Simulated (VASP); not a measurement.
# TeAu2S3 (F222) in VASP: single point with PBE

Aim: the single point of TeAu2S3 with PBE.

Program: VASP 6.6.1. These are calculated values, not measurements. Logs are shortened: lines on timing, memory, paths and dates and some standing lists are left out, and cuts for length are marked.

## 1. The cell of the first run

The structure is orthorhombic, space group F222 (No. 22). The conventional cell has a = 6.924 Å, b = 8.187 Å, c = 9.649 Å, α = 90.00°, β = 90.00°, γ = 90.00°. Within 3.4 Å of Te (site symmetry 222) lie 2 S at 2.59 Å and 2 Au at 2.79 Å. Within 3.3 Å of S (site symmetry 2) lie 2 Au at 2.53 Å and 1 Te at 2.59 Å and 3 S at 3.00 to 3.02 Å. S (site symmetry 222) has 4 Au at 2.71 Å and 4 S at 3.02 Å and 4 Te at 3.61 Å within 3.7 Å. Within 3.3 Å of Au (site symmetry 2) lie 4 S at 2.53 to 2.71 Å and 1 Te at 2.79 Å.

The cell was generated, and may not be a known phase.

## 2. Single point, PBE

Input file INCAR:

```
PREC = Accurate
ENCUT = 500
EDIFF = 1E-6
ISMEAR = 0
SIGMA = 0.15
LREAL = False
LASPH = True
NELM = 120
ALGO = Normal
ISIF = 2
LWAVE = False
LCHARG = False
GGA = PE
NBANDS = 32
GGA_COMPAT = False
```

Input file KPOINTS:

```
Automatic mesh
0
Gamma
  3 3 3
```

Input file POSCAR:

```
TeAu2S3
1.0
    0.0000000000      4.8244738492      3.4618339925
    4.0934930209      0.0000000000      3.4618339925
    4.0934930209      4.8244738492      0.0000000000
Te S Au
1 3 2
Direct
    0.5000000000      0.5000000000      0.5000000000
    0.1835190753      0.8164809247      0.8164809247
    0.8164809247      0.1835190753      0.1835190753
    0.2500000000      0.2500000000      0.2500000000
    0.7895394036      0.2104605964      0.7895394036
    0.2104605964      0.7895394036      0.2104605964
```

Potentials or basis: VASP PAW PBE potentials, release 64 (Te, S, Au).

Command:

```console
> cat potpaw_PBE.64/Te/POTCAR potpaw_PBE.64/S/POTCAR potpaw_PBE.64/Au/POTCAR > POTCAR
> mpirun -np 1 vasp_std > vasp.out
```

OUTCAR:

```text
PREC = Accurate
   ENCUT = 500
   EDIFF = 1E-6
   ISMEAR = 0
   LREAL = False
   LASPH = True
   NELM = 120
   ISIF = 2
   GGA = PE

 ion  position               nearest neighbor table
   1  0.500  0.500  0.500-   2 2.59   3 2.59   5 2.79   6 2.79
   2  0.184  0.816  0.816-   5 2.53   6 2.53   1 2.59
   3  0.816  0.184  0.184-   5 2.53   6 2.53   1 2.59
   4  0.250  0.250  0.250-   5 2.71   6 2.71   5 2.71   6 2.71
   5  0.790  0.210  0.790-   2 2.53   3 2.53   4 2.71   4 2.71   1 2.79   6 3.54   6 3.54
   6  0.210  0.790  0.210-   2 2.53   3 2.53   4 2.71   4 2.71   1 2.79   5 3.54   5 3.54

  LATTYP: Found a face centered orthorhombic cell.
 ALAT       =     6.9236679850
 B/A-ratio  =     1.1824636969
 C/A-ratio  =     1.3936179088

  Lattice vectors:

 A1 = (   4.0934930209,   4.8244738492,   0.0000000000)
 A2 = (   0.0000000000,   4.8244738492,   3.4618339925)
 A3 = (   4.0934930209,   0.0000000000,   3.4618339925)

Analysis of symmetry for initial positions (statically):
=====================================================================
 Subroutine PRICEL returns:
 Original cell was already a primitive cell.

 Routine SETGRP: Setting up the symmetry group for a
 face centered orthorhombic supercell.

 Subroutine GETGRP returns: Found  4 space group operations
 (whereof  4 operations were pure point group operations)
 out of a pool of  8 trial point group operations.

The static configuration has the point symmetry D_2 .

Analysis of symmetry for dynamics (positions and initial velocities):
=====================================================================
 Subroutine PRICEL returns:
 Original cell was already a primitive cell.

 Routine SETGRP: Setting up the symmetry group for a
 face centered orthorhombic supercell.

 Subroutine GETGRP returns: Found  4 space group operations
 (whereof  4 operations were pure point group operations)
 out of a pool of  8 trial point group operations.

The dynamic configuration has the point symmetry D_2 .

 Subroutine INISYM returns: Found  4 space group operations
 (whereof  4 operations are pure point group operations),
 and found     1 'primitive' translations

----------------------------------------------------------------------------------------

                                     Primitive cell

  volume of cell :     136.7352

  direct lattice vectors                    reciprocal lattice vectors
     0.000000000  4.824473849  3.461833992    -0.122145072  0.103638244  0.144432113
     4.093493021  0.000000000  3.461833992     0.122145072 -0.103638244  0.144432113
     4.093493021  4.824473849  0.000000000     0.122145072  0.103638244 -0.144432113

  length of vectors
     5.937999875  5.361061434  6.327103052     0.215687134  0.215687134  0.215687134

  position of ions in fractional coordinates (direct lattice)
     0.500000000  0.500000000  0.500000000
     0.183519075  0.816480925  0.816480925
     0.816480925  0.183519075  0.183519075
     0.250000000  0.250000000  0.250000000
     0.789539404  0.210460596  0.789539404
     0.210460596  0.789539404  0.210460596

  ion indices of the primitive-cell ions
   primitive index   ion index
                 1           1
                 2           2
                 3           3
                 4           4
                 5           5
                 6           6

----------------------------------------------------------------------------------------

 KPOINTS: Automatic mesh

Automatic generation of k-mesh.
 Grid dimensions read from file:
 generate k-points for:    3    3    3

 Generating k-lattice:

  Cartesian coordinates                     Fractional coordinates (reciprocal lattice)
    -0.040715024  0.034546081  0.048144038     0.333333333  0.000000000  0.000000000
     0.040715024 -0.034546081  0.048144038    -0.000000000  0.333333333 -0.000000000
     0.040715024  0.034546081 -0.048144038     0.000000000  0.000000000  0.333333333

  Length of vectors
     0.071895711  0.071895711  0.071895711

  Shift w.r.t. Gamma in fractional coordinates (k-lattice)
     0.000000000  0.000000000  0.000000000

 Subroutine IBZKPT returns following result:
 ===========================================

 Found      8 irreducible k-points:

 Following reciprocal coordinates:
            Coordinates               Weight
  0.000000  0.000000  0.000000      1.000000
  0.333333 -0.000000 -0.000000      8.000000
  0.333333  0.333333  0.000000      2.000000
 -0.333333  0.333333  0.000000      4.000000
  0.333333  0.000000  0.333333      2.000000
 -0.333333  0.000000  0.333333      4.000000
  0.000000  0.333333  0.333333      2.000000
 -0.333333  0.333333  0.333333      4.000000
   k-points           NKPTS =      8   k-points in BZ     NKDIM =      8   number of bands    NBANDS=     32
   number of dos      NEDOS =    301   number of ions     NIONS =      6
   total plane-waves  NPLWV =  92160
   dimension x,y,z NGX =    48 NGY =   40 NGZ =   48
   dimension x,y,z NGXF=    96 NGYF=   80 NGZF=   96
   ions per type =               1   3   2
   NGX,Y,Z   is equivalent  to a cutoff of  13.44, 12.40, 12.61 a.u.
   NGXF,Y,Z  is equivalent  to a cutoff of  26.88, 24.81, 25.22 a.u.
 SYSTEM =  unknown system
   PREC   = accura    normal or accurate (medium, high low for compatibility)
   ISTART =      0    job   : 0-new  1-cont  2-samecut
   ICHARG =      2    charge: 1-file 2-atom 10-const
   ISPIN  =      1    spin polarized calculation?
   LNONCOLLINEAR =      F non collinear calculations
   LSORBIT =      F    spin-orbit coupling
   LASPH  =      T    aspherical Exc in radial PAW
   ENCUT  =  500.0 eV  36.75 Ry    6.06 a.u.  10.83  9.77 11.54*2*pi/ulx,y,z
   NELM   =    120;   NELMIN=  2; NELMDL= -5     # of ELM steps
   EDIFF  = 0.1E-05   stopping-criterion for ELM
   LREAL  =      F    real-space projection
[... 7 lines left out ...]
   TEBEG  =    0.0;   TEEND  =   0.0 temperature during run
   PSTRESS=    0.0 pullay stress
   NELECT =      46.0000    total number of electrons
   NUPDOWN=      -1.0000    fix difference up-down
   EMIN   =  10.00;   EMAX   =-10.00  energy-range for DOS
   EFERMI =   0.00;   METHOD = LEGACY
   ISMEAR =     0;   SIGMA  =   0.15  broadening in eV -4-tet -1-fermi 0-gaus
   EFERMI_NEDOS =   21; number of points for ismear=-14 and -15
   IALGO  =     38    algorithm
   IMIX   =      4    mixing-type and parameters
     AMIX     =   0.40;   BMIX     =  1.00
     AMIX_MAG =   1.60;   BMIX_MAG =  1.00
  volume/ion in A,a.u.               =      22.79       153.79
  Fermi-wavevector in a.u.,A,eV,Ry     =   1.138590  2.151623 17.638418  1.296387
  Thomas-Fermi vector in A             =   2.275294
   LORBIT       =      0    0 simple, 1 ext, 2 COOP (PROOUT), +10 PAW based schemes
   GGA     = PE    functional components
   LHFCALC =     F    Hartree Fock is set to
   AEXX    =    0.0000 exact exchange contribution
   IVDW    =     0    specifies the selected vdW correction
   LEPSILON=     F    determine dielectric tensor
   LRPA    =     F    only Hartree local field effects (RPA)
 non-spin polarized calculation
 Gauss-broadening in eV      SIGMA  =   0.15
  energy-cutoff  :      500.00
  volume of cell :      136.74
 maximum number of plane-waves:      3491
 NGX is ok and might be reduce to    48
   NGX = 21   NGY = 19   NGZ = 23

 number of electron      45.9999999 magnetization

 Free energy of the ion-electron system (eV)
  ---------------------------------------------------
  ext. energy  EPLUGINS =         0.00000000
  ---------------------------------------------------
  free energy    TOTEN  =       -19.06974378 eV

  energy without entropy =      -19.01683492  energy(sigma->0) =      -19.04328935

 E-fermi :   5.3349     XC(G=0):  -9.9909

 val. band max:        5.1905844260   @ k =   0.0000   0.3333   0.3333
 cond. band min:       5.3357549250   @ k =  -0.3333   0.3333   0.0000
 fundamental gap:      0.1451704991
 Fermi energy:         5.3349126151

 k-point     1 :       0.0000    0.0000    0.0000
  band No.  band energies     occupation
      1      -8.9951      2.00000
      2      -6.9112      2.00000
      3      -6.8561      2.00000
      4      -4.9936      2.00000
      5      -0.1971      2.00000
      6       0.1866      2.00000
[... 24 lines left out ...]
     31      13.3369      0.00000
     32      13.4106      0.00000

 k-point     2 :       0.3333   -0.0000   -0.0000
  band No.  band energies     occupation
      1      -8.5520      2.00000
      2      -7.4068      2.00000
      3      -6.9120      2.00000
      4      -5.0225      2.00000
      5      -1.0239      2.00000
      6      -0.4870      2.00000
[... 24 lines left out ...]
     31      12.2129      0.00000
     32      12.9521      0.00000

 k-point     3 :       0.3333    0.3333    0.0000
  band No.  band energies     occupation
      1      -8.3648      2.00000
      2      -7.1777      2.00000
      3      -7.1585      2.00000
      4      -5.4180      2.00000
      5      -0.8241      2.00000
      6      -0.1762      2.00000
[... 24 lines left out ...]
     31      12.2107      0.00000
     32      13.1491      0.00000

 k-point     4 :      -0.3333    0.3333    0.0000
  band No.  band energies     occupation
      1      -7.9859      2.00000
      2      -7.7366      2.00000
      3      -7.1209      2.00000
      4      -5.2271      2.00000
      5      -0.9449      2.00000
      6      -0.4181      2.00000
[... 24 lines left out ...]
     31      12.2376      0.00000
     32      12.8000      0.00000

 k-point     5 :       0.3333    0.0000    0.3333
  band No.  band energies     occupation
      1      -8.5708      2.00000
      2      -7.4347      2.00000
      3      -6.8517      2.00000
      4      -5.3657      2.00000
      5      -0.5428      2.00000
      6      -0.0947      2.00000
[... 24 lines left out ...]
     31      12.0712      0.00000
     32      12.5688      0.00000

 k-point     6 :      -0.3333    0.0000    0.3333
  band No.  band energies     occupation
      1      -7.9851      2.00000
      2      -7.9214      2.00000
      3      -7.0550      2.00000
      4      -5.1650      2.00000
      5      -0.8405      2.00000
      6      -0.5804      2.00000
[... 24 lines left out ...]
     31      11.9170      0.00000
     32      12.9125      0.00000

 k-point     7 :       0.0000    0.3333    0.3333
  band No.  band energies     occupation
      1      -8.3584      2.00000
      2      -7.5582      2.00000
      3      -6.6402      2.00000
      4      -5.3724      2.00000
      5      -1.1590      2.00000
      6      -0.7094      2.00000
[... 24 lines left out ...]
     31      12.0659      0.00000
     32      12.6641      0.00000

 k-point     8 :      -0.3333    0.3333    0.3333
  band No.  band energies     occupation
      1      -8.1146      2.00000
      2      -7.7252      2.00000
      3      -6.5856      2.00000
      4      -5.8124      2.00000
      5      -0.9727      2.00000
      6      -0.4429      2.00000
[... 24 lines left out ...]
     31      12.0648      0.00000
     32      12.4524      0.00000

------------------------ aborting loop because EDIFF is reached ----------------------------------------

  FORCE on cell =-STRESS in cart. coord.  units (eV):
  Direction    XX          YY          ZZ          XY          YZ          ZX
  --------------------------------------------------------------------------------------
  -------------------------------------------------------------------------------------
  Total       -0.1857581     -0.1373191     -0.0494261      0.0000000      0.0000000      0.0000000
  in kB       -2.1765969     -1.6090195     -0.5791442      0.0000000      0.0000000      0.0000000
  external PRESSURE =      -1.4549202 kB  Pullay stress =       0.0000000 kB

 VOLUME and BASIS-vectors are now :
 -----------------------------------------------------------------------------
  energy-cutoff  :      500.00
  volume of cell :      136.74
      direct lattice vectors                 reciprocal lattice vectors
     0.000000000  4.824473849  3.461833992    -0.122145072  0.103638244  0.144432113
     4.093493021  0.000000000  3.461833992     0.122145072 -0.103638244  0.144432113
     4.093493021  4.824473849  0.000000000     0.122145072  0.103638244 -0.144432113

 POSITION                                       TOTAL-FORCE (eV/Angst)
 -----------------------------------------------------------------------------------
      4.09349      4.82447      3.46183        -0.000000      0.000000      0.000000
      6.68452      4.82447      3.46183        -0.008786     -0.000000     -0.000000
      1.50247      4.82447      3.46183         0.008786     -0.000000     -0.000000
      2.04675      2.41224      1.73092        -0.000000      0.000000      0.000000
      4.09349      7.61822      3.46183        -0.000000      0.000680      0.000000
      4.09349      2.03072      3.46183        -0.000000     -0.000680      0.000000
 -----------------------------------------------------------------------------------
    total drift:                               -0.000001      0.000001     -0.000001

  FREE ENERGIE OF THE ION-ELECTRON SYSTEM (eV)
  ---------------------------------------------------
  free  energy   TOTEN  =       -19.0697437764 eV

  energy  without entropy=      -19.0168349203  energy(sigma->0) =      -19.04328935
```

It took 71 s on 1 thread of Intel Xeon 8259CL, shared host; peak memory 0.29 GiB.

Results:

- Free energy: -19.0697 eV
- Pressure: -0.1 GPa
- Largest force: 0.009 eV/Å
- Band gap on the k mesh: zero (bands 23 and 24 overlap by 0.68 eV)

Forces in eV/Å, atoms in the order of the input:
```
Te   0.000  0.000  0.000
S   -0.009  0.000  0.000
S    0.009  0.000  0.000
S    0.000  0.000  0.000
Au   0.000  0.001  0.000
Au   0.000 -0.001  0.000
```

Caveat: the k points lie up to 0.45 Å⁻¹ apart, too coarse for converged energies and pressures of a metal; spin-orbit coupling is left out, which moves the levels of the heavy elements.

The gap in the log of VASP goes by the Fermi energy; the results here count the filled bands.